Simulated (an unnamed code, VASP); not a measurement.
# One calculation of B3As5, two programs

```
CELL_PARAMETERS angstrom
5.09844 0.00000 0.00000
0.00000 5.09844 0.00000
0.00000 0.00000 5.09844
ATOMIC_POSITIONS crystal
B 0.50000 0.00000 0.00000
B 0.00000 0.50000 0.00000
B 0.00000 0.00000 0.50000
As 0.72228 0.72228 0.72228
As 0.27772 0.27772 0.72228
As 0.27772 0.72228 0.27772
As 0.72228 0.27772 0.27772
As 0.00000 0.00000 0.00000
```

Alike in both runs: functional PBE; k mesh 3 × 3 × 3; occupations gaussian, width 0.2 eV; no spin polarisation.

The unnamed code relaxed the structure, and its values are those at the end. VASP's run is a single point on that final structure, the one shown.

|  | VASP | unnamed code |
| --- | --- | --- |
| version | VASP 6.6.1 | unnamed code |
| potentials or method | VASP PAW PBE potentials, release 64 (B, As_d) | scalar-relativistic, plane waves, PAW |
| plane-wave cutoff (eV) | 560 | 420 |
| valence electrons in the cell | 84 | 84 |

The unnamed code gave:

```
gap on the k mesh at the Fermi level (eV) : 0.55
least direct gap on the mesh (eV)         : 0.55
pressure (GPa)                            : 0.5
rms of the force components (eV/Å)        : 0.055
```

Task: What did VASP give for the same quantities?

Result: gap on the k mesh at the Fermi level (eV): 0.55; least direct gap on the mesh (eV): 0.55; pressure (GPa): 0.6; rms of the force components (eV/Å): 0.061.

Cost of the runs:

|  | unnamed code | VASP |
| --- | --- | --- |
| wall time | 6.1 s | not given |
| run on | 1 thread | 1 core |
| processor | Intel Xeon 6975P-C (Granite Rapids) | AMD EPYC 7R13 (Zen 3) |
| launch command | `dft run input.yaml --threads 1 --pin off --max-ram 2560MiB --backend cpu --events-out ev --progress --plain --runs-dir out` | `mpirun -np 1 vasp_std > vasp.out` |

Each run was timed once on a shared host, so it is rough. The unnamed code's time covers its whole relaxation, of 4 steps. The unnamed code was a development build.
